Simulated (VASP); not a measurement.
A run of VASP 6.6.1 is set up as follows.

The input INCAR:

```
  ALGO = Normal
  DIPOL = 0.5 0.5 0.500
  EDIFF = 1E-6
  ENCUT = 520
  GGA = PS
  IDIPOL = 3
  ISIF = 2
  ISMEAR = 0
  LASPH = True
  LCHARG = False
  LDIPOL = True
  LREAL = False
  LWAVE = False
  NBANDS = 31
  NELM = 100
  PREC = Accurate
  SIGMA = 0.05
```

Contents of KPOINTS:

```
k-points
0
Gamma
  8 8 1
```

File POSCAR:

```
MgO
1.0
    2.9804294380      0.0000000000      0.0000000000
    0.0000000000      2.9804294380      0.0000000000
    0.0000000000      0.0000000000     24.4299274670
Mg O
5 5
Direct
    0.5000000000      0.5000000000      0.3283882105
    1.0000000000      0.0000000000      0.4135634233
    0.5000000000      0.5000000000      0.4999999995
    1.0000000000      0.0000000000      0.5864365756
    0.5000000000      0.5000000000      0.6716117883
    1.0000000000      0.0000000000      0.3264619080
    0.5000000000      0.5000000000      0.4138852983
    1.0000000000      0.0000000000      0.5000000004
    0.5000000000      0.5000000000      0.5861147017
    1.0000000000      0.0000000000      0.6735380944
```

Potentials or basis: VASP PAW PBE potentials, release 64 (Mg, O).

Launch:

```sh
$ cat potpaw_PBE.64/Mg/POTCAR potpaw_PBE.64/O/POTCAR > POTCAR
$ mpirun -np 1 vasp_std > vasp.out
```

(1) What does it give for the largest force?

(2) Predict the band gap on the k mesh.

Answers

(1) 0.019 eV/Å.

(2) 3.67 eV.

Caveat: the PAW data sets were made with another functional, which shifts forces and pressure a little.

The PBEsol single point behind this (10 atoms in its input) took 3.2 min on one MPI rank of Intel Xeon Platinum 8375C (Ice Lake). The host was shared with other jobs, which can slow a run.
